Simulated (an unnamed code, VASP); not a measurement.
**AlN in VASP and in the unnamed code**

File INCAR:

```
SYSTEM = AlN
PREC = Accurate ; ENCUT = 520
EDIFF = 1E-7 ; ISMEAR = 0
SIGMA = 0.05 ; LREAL = .False.
LASPH = .True. ; NELM = 100
ALGO = Normal ; ISIF = 2
LWAVE = .False. ; LCHARG = .False.
IBRION = 2 ; NSW = 50
EDIFFG = -0.01
```

File KPOINTS:

```
Automatic mesh
0
Gamma
  9 9 6
  0 0 0
```

Contents of POSCAR:

```
AlN
1.0
    3.0886152983      0.0000000000     -0.3088615298
   -1.5443076491      2.6748193108      0.1544307649
   -0.4943584266      0.0000000000      5.0755779659
Al N
2 2
Direct
    0.3333333333      0.6666666667      0.0015210172
    0.6666666667      0.3333333333      0.5015210172
    0.3333333333      0.6666666667      0.3834789828
    0.6666666667      0.3333333333      0.8834789828
```

Input for the unnamed code:

```yaml
crystal:
  lattice:
    - [3.0886152983, 0.0, -0.3088615298]
    - [-1.5443076491, 2.6748193108, 0.1544307649]
    - [-0.4943584266, 0.0, 5.0755779659]
  atoms:
    - { symbol: Al, position: [0.3333333333, 0.6666666667, 0.0015210172] }
    - { symbol: Al, position: [0.6666666667, 0.3333333333, 0.5015210172] }
    - { symbol: "N", position: [0.3333333333, 0.6666666667, 0.3834789828] }
    - { symbol: "N", position: [0.6666666667, 0.3333333333, 0.8834789828] }
basis:
  ecutwfc: 520.0
kpoints:
  mp_grid: { grid: [9, 9, 6] }
hamiltonian:
  xc: lda
  pseudopotentials: { kind: paw, paw: { folder: soft_1 } }
scf:
  occupations: { method: gaussian, width: 0.05 }
output:
  forces: true
  stress: true
  eigenvalues: true
relax:
  adjacent_minimum: "off"
  f_tol: 0.01
  max_steps: 30
```

Change from the starting cell: engineering shear strain xz -0.2000, normal strain along z +0.0267.

Alike in both runs: task relaxation of the atoms; functional LDA; k mesh 9 × 9 × 6; occupations gaussian, width 0.05 eV; no spin polarisation.

|  | VASP | unnamed code |
| --- | --- | --- |
| version | VASP 6.6.1 | unnamed code |
| potentials or method | VASP PAW LDA potentials, release 64 (Al, N) | scalar-relativistic, plane waves, PAW |
| plane-wave cutoff (eV) | 520 | 520 |
| valence electrons in the cell | 16 | 16 |

```csv
,VASP,unnamed code,unnamed code less VASP
"gap on the k mesh at the Fermi level, each at its own relaxed structure (eV)",3.41,3.41,-0.002
```

The unnamed code warns that its potentials were made for another functional, while VASP's fit it. LDA's correlation is that of Perdew and Zunger in VASP and of Perdew and Wang (1992) in the unnamed code. The unnamed code's warnings: stress scf threshold loose.

Time and hardware:

|  | VASP | unnamed code |
| --- | --- | --- |
| wall time | not given | 35 s |
| run on | 1 core | 1 thread |
| processor | Intel Xeon 6975P-C (Granite Rapids) | Intel Xeon Platinum 8259CL (Skylake/Cascade Lake) |
| launch command | `mpirun -np 1 vasp_std > vasp.out` | `dft run input.yaml --threads 1 --pin off --max-ram 2048MiB --backend cpu --events-out ev --progress --plain --runs-dir out` |

Each run was timed once on a host shared with other jobs, which can slow it. The unnamed code's time covers its whole relaxation, of 5 steps. The unnamed code was a development build. These times show the scale of the cost.
